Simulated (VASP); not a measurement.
## N: single point with LDA

Crystal: N.

```
N
1.0
     5.56052    0.00000    0.00000
     0.00000    5.56052    0.00000
     0.00000    0.00000    5.56052
N
8
Direct
  0.05740 0.44260 0.55740
  0.44260 0.55740 0.05740
  0.55740 0.05740 0.44260
  0.94260 0.94260 0.94260
  0.94260 0.55740 0.44260
  0.55740 0.44260 0.94260
  0.44260 0.94260 0.55740
  0.05740 0.05740 0.05740
```

```json
{
 "Program": "VASP 6.6.1",
 "Task": "single point",
 "Functional": "LDA",
 "Potentials or basis": "VASP PAW LDA potentials, release 64 (N_h)",
 "Cutoff": "1330 eV",
 "k mesh": "5 × 5 × 5",
 "Occupations": "fermi-dirac, width 0.05 eV",
 "Spin": "no spin polarisation",
 "Dipole correction": "no",
 "Further INCAR settings": "ALGO = Normal; EDIFF = 1e-06; NBANDS = 30"
}
```

```json
{
  "Pressure": "-2.6 GPa",
  "Largest force": "1.444 eV/Å",
  "Band gap on the k mesh": "7.09 eV (least direct gap 7.12 eV)"
}
```

Forces on the atoms (eV/Å):
```
N   -0.834  0.834 -0.834
N    0.834 -0.834 -0.834
N   -0.834 -0.834  0.834
N    0.834  0.834  0.834
N    0.834 -0.834  0.834
N   -0.834  0.834  0.834
N    0.834  0.834 -0.834
N   -0.834 -0.834 -0.834
```

Levels at points of the mesh, in eV from the valence-band top:
| k point | band 16 | band 17 | band 18 | band 19 | band 20 | band 21 | band 22 | band 23 | band 24 | band 25 |
| --- | --- | --- | --- | --- | --- | --- | --- | --- | --- | --- |
| (0.00, 0.00, 0.00) | -1.40 | -1.04 | -0.03 | -0.03 | -0.03 | 7.09 | 7.09 | 7.09 | 8.04 | 8.04 |

It took 4 min on 1 thread of Intel(R) Xeon(R) Platinum 8259CL CPU @ 2.50GHz (Skylake/Cascade Lake), with other jobs on the host, peak memory 0.55 GiB.

Caveat: an odd mesh through Γ misses points on the zone boundary, where band edges can lie; forces of over 1 eV/Å act on the atoms, so gaps and moduli don't describe the material at rest.
